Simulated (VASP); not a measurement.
# TiS2 in VASP: further runs

Runs on TiS2. Level: PBE+D3(BJ). Tasks: single point.

Program: VASP 6.6.1. These are calculated values, not measurements. Logs are shortened: lines on timing, memory, paths and dates and some standing lists are left out, and cuts for length are marked.

**1. The cell of the first run**

The typed cell holds 3 atoms: a = 3.360 Å, b = 3.360 Å, c = 5.516 Å, α = 90.00°, β = 89.99°, γ = 120.00°.

**2. Single point, PBE+D3(BJ)**

Contents of INCAR:

```
  PREC = Accurate
  ENCUT = 500
  EDIFF = 1E-6
  ISMEAR = 0
  SIGMA = 0.01
  LREAL = F
  LASPH = T
  NELM = 120
  ALGO = Normal
  ISIF = 2
  LWAVE = F
  LCHARG = T
  GGA = PE
  IVDW = 12
  LELF = T
  LVHAR = T
  NBANDS = 19
  GGA_COMPAT = F
```

Contents of KPOINTS:

```
regular mesh
0
Gamma
  12 12 6
```

Contents of POSCAR:

```
TiS2
1.0
    3.3598709203     -0.0188806513      0.0220770506
   -1.6635068573      2.9192471425     -0.0224541168
   -0.0349664861      0.0222369981      5.5157808851
Ti S
1 2
Direct
    0.0021592436     -0.0203652112      0.0036940832
    0.3353063311      0.6462542215      0.2626356083
    0.6688574099      0.3130001619      0.7447594436
```

Potentials or basis: VASP PAW PBE potentials, release 64 (Ti_sv, S).

Launch:

```
cat potpaw_PBE.64/Ti_sv/POTCAR potpaw_PBE.64/S/POTCAR > POTCAR
mpirun -np 1 vasp_std > vasp.out
```

OUTCAR:

```text
PREC = Accurate
   ENCUT = 500
   EDIFF = 1E-6
   ISMEAR = 0
   LREAL = F
   LASPH = T
   NELM = 120
   ISIF = 2
   GGA = PE
   IVDW = 12
 IVDW          = 12

 ion  position               nearest neighbor table
   1  0.002  0.980  0.004-   3 2.41   2 2.41   2 2.41   3 2.41   3 2.41   2 2.41
   2  0.335  0.646  0.263-   1 2.41   1 2.41   1 2.41
   3  0.669  0.313  0.745-   1 2.41   1 2.41   1 2.41

  LATTYP: Found a triclinic cell.
 ALAT       =     3.3599964994
 B/A-ratio  =     1.0000082666
 C/A-ratio  =     1.6416494900
 COS(alpha) =     0.0000415301
 COS(beta)  =     0.0002087808
 COS(gamma) =     0.4999952543

  Lattice vectors:

 A1 = (  -3.3598709203,   0.0188806513,  -0.0220770506)
 A2 = (  -1.6635068573,   2.9192471425,  -0.0224541168)
 A3 = (   0.0349664861,  -0.0222369981,  -5.5157808851)

Analysis of symmetry for initial positions (statically):
=====================================================================
 Subroutine PRICEL returns:
 Original cell was already a primitive cell.

 Routine SETGRP: Setting up the symmetry group for a
 triclinic supercell.

 Subroutine GETGRP returns: Found  1 space group operations
 (whereof  1 operations were pure point group operations)
 out of a pool of  2 trial point group operations.

The static configuration has the point symmetry C_1 .

Analysis of symmetry for dynamics (positions and initial velocities):
=====================================================================
 Subroutine PRICEL returns:
 Original cell was already a primitive cell.

 Routine SETGRP: Setting up the symmetry group for a
 triclinic supercell.

 Subroutine GETGRP returns: Found  1 space group operations
 (whereof  1 operations were pure point group operations)
 out of a pool of  2 trial point group operations.

The dynamic configuration has the point symmetry C_1 .

 Subroutine INISYM returns: Found  1 space group operations
 (whereof  1 operations are pure point group operations),
 and found     1 'primitive' translations

----------------------------------------------------------------------------------------

                                     Primitive cell

  volume of cell :      53.9303

  direct lattice vectors                    reciprocal lattice vectors
     3.359870920 -0.018880651  0.022077051     0.298578712  0.170151689  0.001206826
    -1.663506857  2.919247143 -0.022454117     0.001940144  0.343649085 -0.001373130
    -0.034966486  0.022236998  5.515780885    -0.001187171  0.000717920  0.181287572

  length of vectors
     3.359996499  3.360024275  5.515936540     0.343660153  0.343657305  0.181292881

  position of ions in fractional coordinates (direct lattice)
     0.002159244  0.979634789  0.003694083
     0.335306331  0.646254222  0.262635608
     0.668857410  0.313000162  0.744759444

  ion indices of the primitive-cell ions
   primitive index   ion index
                 1           1
                 2           2
                 3           3

----------------------------------------------------------------------------------------

 KPOINTS: regular mesh

Automatic generation of k-mesh.
 Grid dimensions read from file:
 generate k-points for:   12   12    6

 Generating k-lattice:

  Cartesian coordinates                     Fractional coordinates (reciprocal lattice)
     0.024881559  0.014179307  0.000100569     0.083333333  0.000000000  0.000000000
     0.000161679  0.028637424 -0.000114427     0.000000000  0.083333333  0.000000000
    -0.000197862  0.000119653  0.030214595     0.000000000  0.000000000  0.166666667

  Length of vectors
     0.028638346  0.028638109  0.030215480

  Shift w.r.t. Gamma in fractional coordinates (k-lattice)
     0.000000000  0.000000000  0.000000000

 -----------------------------------------------------------------------------
|                                                                             |
|           W    W    AA    RRRRR   N    N  II  N    N   GGGG   !!!           |
|           W    W   A  A   R    R  NN   N  II  NN   N  G    G  !!!           |
|           W    W  A    A  R    R  N N  N  II  N N  N  G       !!!           |
|           W WW W  AAAAAA  RRRRR   N  N N  II  N  N N  G  GGG   !            |
|           WW  WW  A    A  R   R   N   NN  II  N   NN  G    G                |
|           W    W  A    A  R    R  N    N  II  N    N   GGGG   !!!           |
|                                                                             |
|     Your reciprocal lattice and k-lattice belong to different lattice       |
|     classes:                                                                |
|                                                                             |
|        The reciprocal lattice is base-centered monoclinic,                  |
|        whereas your k-lattice is triclinic.                                 |
|                                                                             |
|     Results are often still useful ...                                      |
|                                                                             |
 -----------------------------------------------------------------------------

 Subroutine IBZKPT returns following result:
 ===========================================

 Found    436 irreducible k-points:

 Following reciprocal coordinates:
            Coordinates               Weight
  0.000000  0.000000  0.000000      1.000000
  0.083333  0.000000  0.000000      2.000000
  0.166667  0.000000  0.000000      2.000000
  0.250000 -0.000000 -0.000000      2.000000
  0.333333 -0.000000 -0.000000      2.000000
  0.416667 -0.000000 -0.000000      2.000000
[... 16 lines left out ...]
 -0.250000  0.166667  0.000000      2.000000
  0.166667  0.166667 -0.000000      2.000000
 [... further k-points ...]
   k-points           NKPTS =    436   k-points in BZ     NKDIM =    436   number of bands    NBANDS=     19
   number of dos      NEDOS =    301   number of ions     NIONS =      3
   total plane-waves  NPLWV =  31360
   dimension x,y,z NGX =    28 NGY =   28 NGZ =   40
   dimension x,y,z NGXF=    56 NGYF=   56 NGZF=   80
   ions per type =               1   2
   NGX,Y,Z   is equivalent  to a cutoff of  13.85, 13.85, 12.06 a.u.
   NGXF,Y,Z  is equivalent  to a cutoff of  27.71, 27.71, 24.11 a.u.
 SYSTEM =  unknown system
   PREC   = accura    normal or accurate (medium, high low for compatibility)
   ISTART =      0    job   : 0-new  1-cont  2-samecut
   ICHARG =      2    charge: 1-file 2-atom 10-const
   ISPIN  =      1    spin polarized calculation?
   LNONCOLLINEAR =      F non collinear calculations
   LSORBIT =      F    spin-orbit coupling
   LASPH  =      T    aspherical Exc in radial PAW
   ENCUT  =  500.0 eV  36.75 Ry    6.06 a.u.   6.13  6.13 10.06*2*pi/ulx,y,z
   NELM   =    120;   NELMIN=  2; NELMDL= -5     # of ELM steps
   EDIFF  = 0.1E-05   stopping-criterion for ELM
   LREAL  =      F    real-space projection
   EDIFFG = 0.1E-04   stopping-criterion for IOM
   NSW    =      0    number of steps for IOM
   IBRION =     -1    ionic relax: 0-MD 1-quasi-New 2-CG
   NFREE  =      0    steps in history (QN), initial steepest desc. (CG)
   ISIF   =      2    stress and relaxation
   ISYM   =      2    0-nonsym 1-usesym 2-fastsym
   POTIM  = 0.5000    time-step for ionic-motion
   TEBEG  =    0.0;   TEEND  =   0.0 temperature during run
   PSTRESS=    0.0 pullay stress
   NELECT =      24.0000    total number of electrons
   NUPDOWN=      -1.0000    fix difference up-down
   EMIN   =  10.00;   EMAX   =-10.00  energy-range for DOS
   EFERMI =   0.00;   METHOD = LEGACY
   ISMEAR =     0;   SIGMA  =   0.01  broadening in eV -4-tet -1-fermi 0-gaus
   EFERMI_NEDOS =   21; number of points for ismear=-14 and -15
   IALGO  =     38    algorithm
   IMIX   =      4    mixing-type and parameters
     AMIX     =   0.40;   BMIX     =  1.00
     AMIX_MAG =   1.60;   BMIX_MAG =  1.00
  volume/ion in A,a.u.               =      17.98       121.31
  Fermi-wavevector in a.u.,A,eV,Ry     =   1.249878  2.361928 21.254966  1.562196
  Thomas-Fermi vector in A             =   2.383899
   LORBIT       =      0    0 simple, 1 ext, 2 COOP (PROOUT), +10 PAW based schemes
   GGA     = PE    functional components
   LHFCALC =     F    Hartree Fock is set to
   AEXX    =    0.0000 exact exchange contribution
   IVDW    =    12    specifies the selected vdW correction
   LEPSILON=     F    determine dielectric tensor
   LRPA    =     F    only Hartree local field effects (RPA)
 non-spin polarized calculation
 Gauss-broadening in eV      SIGMA  =   0.01
  energy-cutoff  :      500.00
  volume of cell :       53.93
 maximum number of plane-waves:      1398
 NGX is ok and might be reduce to    28
   NGX = 13   NGY = 13   NGZ = 21

 number of electron      23.9999999 magnetization

 Free energy of the ion-electron system (eV)
  ---------------------------------------------------
  ext. energy  EPLUGINS =         0.00000000
  ---------------------------------------------------
  free energy    TOTEN  =       -19.87541353 eV

  energy without entropy =      -19.87537760  energy(sigma->0) =      -19.87539557

 E-fermi :   6.1456     XC(G=0): -10.4450

 val. band max:        6.1426121523   @ k =  -0.4167   0.4167   0.5000
 cond. band min:       6.1740293806   @ k =   0.5000  -0.0000   0.3333
 fundamental gap:      0.0314172284
 Fermi energy:         6.1455884668

 k-point     1 :       0.0000    0.0000    0.0000
  band No.  band energies     occupation
      1     -51.3885      2.00000
      2     -27.6230      2.00000
      3     -27.5721      2.00000
      4     -27.5720      2.00000
      5      -7.8728      2.00000
      6      -5.9614      2.00000
[... 11 lines left out ...]
     18      12.2284      0.00000
     19      13.4645      0.00000

 k-point     2 :       0.0833    0.0000    0.0000
  band No.  band energies     occupation
      1     -51.3875      2.00000
      2     -27.6210      2.00000
      3     -27.5823      2.00000
      4     -27.5744      2.00000
      5      -7.7854      2.00000
      6      -5.9436      2.00000
[... 476 lines left out ...]
 k-point    24 :       0.1667    0.1667   -0.0000
  band No.  band energies     occupation
      1     -51.3793      2.00000
      2     -27.6598      2.00000
      3     -27.6051      2.00000
      4     -27.5997      2.00000
      5      -6.9409      2.00000
      6      -5.8053      2.00000
[... 11 lines left out ...]
     18      14.8162      0.00000
     19      15.1000      0.00000

 [... further k-points ...]

------------------------ aborting loop because EDIFF is reached ----------------------------------------

 Edisp (eV)   -1.23091

 E8    (eV) :    -0.4990

  FORCE on cell =-STRESS in cart. coord.  units (eV):
  Direction    XX          YY          ZZ          XY          YZ          ZX
  --------------------------------------------------------------------------------------
  -------------------------------------------------------------------------------------
  Total      -0.02708    -0.02773     0.01625     0.00021    -0.00010    -0.00117
  in kB      -0.80454    -0.82391     0.48281     0.00609    -0.00301    -0.03477
  external pressure =       -0.38 kB  Pullay stress =        0.00 kB

 VOLUME and BASIS-vectors are now :
 -----------------------------------------------------------------------------
  energy-cutoff  :      500.00
  volume of cell :       53.93
      direct lattice vectors                 reciprocal lattice vectors
     3.359870920 -0.018880651  0.022077051     0.298578712  0.170151689  0.001206826
    -1.663506857  2.919247143 -0.022454117     0.001940144  0.343649085 -0.001373130
    -0.034966486  0.022236998  5.515780885    -0.001187171  0.000717920  0.181287572

 POSITION                                       TOTAL-FORCE (eV/Angst)
 -----------------------------------------------------------------------------------
     -1.62250      2.85984     -0.00157        -0.000712     -0.000074      0.000247
      0.04235      1.88609      1.44153         0.000560      0.000160      0.002959
      1.70056      0.91766      4.11567         0.000152     -0.000087     -0.003206
 -----------------------------------------------------------------------------------
    total drift:                                0.000084     -0.000058     -0.000066

  FREE ENERGIE OF THE ION-ELECTRON SYSTEM (eV)
  ---------------------------------------------------
  free  energy   TOTEN  =       -21.1063192031 eV

  energy  without entropy=      -21.1062832679  energy(sigma->0) =      -21.10630124
```

Wall time 9.2 min (1 thread of Oxide Virtual Turin-like, shared host); peak memory 0.46 GiB.

What came out:

```yaml
Free_energy: -21.1063 eV
Pressure: 0.0 GPa
Largest_force: 0.003 eV/Å
Band_gap_on_the_k_mesh: zero (bands 12 and 13 overlap by 0.31 eV)
Dispersion_energy_per_atom: -0.410 eV
```

Forces on the atoms (eV/Å):
```
Ti  -0.001  0.000  0.000
S    0.001  0.000  0.003
S    0.000  0.000 -0.003
```

**3. Single point, PBE+D3(BJ)**

Contents of INCAR:

```
SYSTEM = TiS2
ALGO = Normal
EDIFF = 1E-6
ENCUT = 500
GGA = PE
GGA_COMPAT = .False.
ISIF = 2
ISMEAR = -1
IVDW = 12
LASPH = .True.
LCHARG = .False.
LREAL = .False.
LWAVE = .False.
NBANDS = 19
NELM = 120
PREC = Accurate
SIGMA = 0.15
```

Contents of KPOINTS:

```
k-points
0
Gamma
  14 14 8
  0 0 0
```

Contents of POSCAR:

```
TiS2
1.0
    3.3573886031     -0.0188645819      0.0217814028
   -1.6622747190      2.9170512536     -0.0223809725
   -0.0354495872      0.0220952334      5.5192672378
Ti S
1 2
Direct
    0.0021427355     -0.0203668331      0.0036961178
    0.3353996243      0.6462864668      0.2628940229
    0.6687806249      0.3129695385      0.7444989944
```

Potentials or basis: VASP PAW PBE potentials, release 64 (Ti_sv, S).

Launch:

```
cat potpaw_PBE.64/Ti_sv/POTCAR potpaw_PBE.64/S/POTCAR > POTCAR
mpirun -np 1 vasp_std > vasp.out
```

OUTCAR:

```text
SYSTEM = TiS2
   EDIFF = 1E-6
   ENCUT = 500
   GGA = PE
   ISIF = 2
   ISMEAR = -1
   IVDW = 12
   LASPH = .True.
   LREAL = .False.
   NELM = 120
   PREC = Accurate
 IVDW          = 12

 ion  position               nearest neighbor table
   1  0.002  0.980  0.004-   3 2.41   2 2.41   2 2.41   3 2.41   3 2.41   2 2.41
   2  0.335  0.646  0.263-   1 2.41   1 2.41   1 2.41
   3  0.669  0.313  0.744-   1 2.41   1 2.41   1 2.41

  LATTYP: Found a base centered monoclinic cell.
 ALAT       =     5.8153869820
 B/A-ratio  =     0.5773486708
 C/A-ratio  =     0.9491071400
 COS(beta)  =    -0.0000441891

  Lattice vectors:

 A1 = (  -3.3573886031,   0.0188645819,  -0.0217814028)
 A2 = (  -1.6951138841,  -2.8981866717,   0.0005995697)
 A3 = (  -0.0354495872,   0.0220952334,   5.5192672378)

Analysis of symmetry for initial positions (statically):
=====================================================================
 Subroutine PRICEL returns:
 Original cell was already a primitive cell.

 Routine SETGRP: Setting up the symmetry group for a
 base centered monoclinic supercell.

 Subroutine GETGRP returns: Found  1 space group operations
 (whereof  1 operations were pure point group operations)
[... 166 lines left out ...]

 val. band max:        6.0730536579   @ k =   0.0000   0.0000   0.5000
 cond. band min:       6.0953382120   @ k =   0.1429  -0.0000   0.0000
 fundamental gap:      0.0222845541
 Fermi energy:         6.0905423629

 k-point     1 :       0.0000    0.0000    0.0000
  band No.  band energies     occupation
      1     -51.3471      2.00000
      2     -27.5798      2.00000
      3     -27.5335      2.00000
      4     -27.5335      2.00000
      5      -7.8711      2.00000
      6      -5.9634      2.00000
[... 505 lines left out ...]
      6      -5.8801      2.00000
[... 11 lines left out ...]
     18      13.9663      0.00000
     19      14.8384      0.00000

 [... further k-points ...]

------------------------ aborting loop because EDIFF is reached ----------------------------------------

 Edisp (eV)   -1.23200

 E8    (eV) :    -0.4994

  FORCE on cell =-STRESS in cart. coord.  units (eV):
  Direction    XX          YY          ZZ          XY          YZ          ZX
  --------------------------------------------------------------------------------------
  -------------------------------------------------------------------------------------
  Total      -0.02162    -0.02157     0.02687    -0.00004     0.00018    -0.00034
  in kB      -0.64285    -0.64137     0.79881    -0.00127     0.00520    -0.01016
  external pressure =       -0.16 kB  Pullay stress =        0.00 kB

 VOLUME and BASIS-vectors are now :
 -----------------------------------------------------------------------------
  energy-cutoff  :      500.00
  volume of cell :       53.88
      direct lattice vectors                 reciprocal lattice vectors
     3.357388603 -0.018864582  0.021781403     0.298799280  0.170279554  0.001237473
    -1.662274719  2.917051254 -0.022380972     0.001941208  0.343907666 -0.001364294
    -0.035449587  0.022095233  5.519267238    -0.001171319  0.000722571  0.181173056

 POSITION                                       TOTAL-FORCE (eV/Angst)
 -----------------------------------------------------------------------------------
     -1.62136      2.85768     -0.00148        -0.000656     -0.000063      0.000149
      0.04244      1.88473      1.44382         0.000425      0.000080      0.002627
      1.69872      0.91678      4.11665         0.000231     -0.000017     -0.002776
 -----------------------------------------------------------------------------------
    total drift:                               -0.000174     -0.000032      0.000150

  FREE ENERGIE OF THE ION-ELECTRON SYSTEM (eV)
  ---------------------------------------------------
  free  energy   TOTEN  =       -21.1272579500 eV

  energy  without entropy=      -21.0762161744  energy(sigma->0) =      -21.10173706
```

OSZICAR:

```text
N       E                     dE             d eps       ncg     rms          rms(c)
DAV:   1     0.208422652991E+03    0.20842E+03   -0.11164E+04 29952   0.127E+03
DAV:   2    -0.198437115866E+01   -0.21041E+03   -0.20287E+03 31002   0.342E+02
DAV:   3    -0.226600671961E+02   -0.20676E+02   -0.20128E+02 42890   0.100E+02
DAV:   4    -0.234396973112E+02   -0.77963E+00   -0.77705E+00 39441   0.183E+01
DAV:   5    -0.234685186055E+02   -0.28821E-01   -0.28807E-01 43177   0.334E+00    0.149E+01
DAV:   6    -0.210195067407E+02    0.24490E+01   -0.29147E+01 33842   0.440E+01    0.108E+01
DAV:   7    -0.201602261676E+02    0.85928E+00   -0.15971E+01 36587   0.291E+01    0.621E+00
DAV:   8    -0.199481487991E+02    0.21208E+00   -0.28008E+00 35054   0.133E+01    0.263E+00
DAV:   9    -0.198945965575E+02    0.53552E-01   -0.40332E-01 36736   0.496E+00    0.733E-01
DAV:  10    -0.198953757169E+02   -0.77916E-03   -0.16558E-02 34503   0.104E+00    0.318E-01
DAV:  11    -0.198964460137E+02   -0.10703E-02   -0.54520E-03 43622   0.514E-01    0.324E-01
DAV:  12    -0.198952850922E+02    0.11609E-02   -0.36007E-03 39732   0.426E-01    0.999E-02
DAV:  13    -0.198952726247E+02    0.12467E-04   -0.24175E-04 35767   0.115E-01    0.446E-02
DAV:  14    -0.198952589543E+02    0.13670E-04   -0.50015E-05 40493   0.404E-02    0.126E-02
DAV:  15    -0.198952587650E+02    0.18926E-06   -0.11758E-06 22352   0.883E-03
   1 F= -.21127258E+02 E0= -.21101737E+02  d E =-.510418E-01
```

Wall time 11 min (1 thread of Oxide Virtual Turin-like, shared host); peak memory 0.7 GiB.

Results:

| Item | Value |
| --- | --- |
| Free energy | -21.1273 eV |
| Pressure | 0.0 GPa |
| Band gap on the k mesh | zero (bands 12 and 13 overlap by 0.29 eV) |
| Dispersion energy per atom | -0.411 eV |

Forces on the atoms (eV/Å):
```
Ti  -0.001  0.000  0.000
S    0.000  0.000  0.003
S    0.000  0.000 -0.003
```

The gap in the log of VASP goes by the Fermi energy; the results here count the filled bands.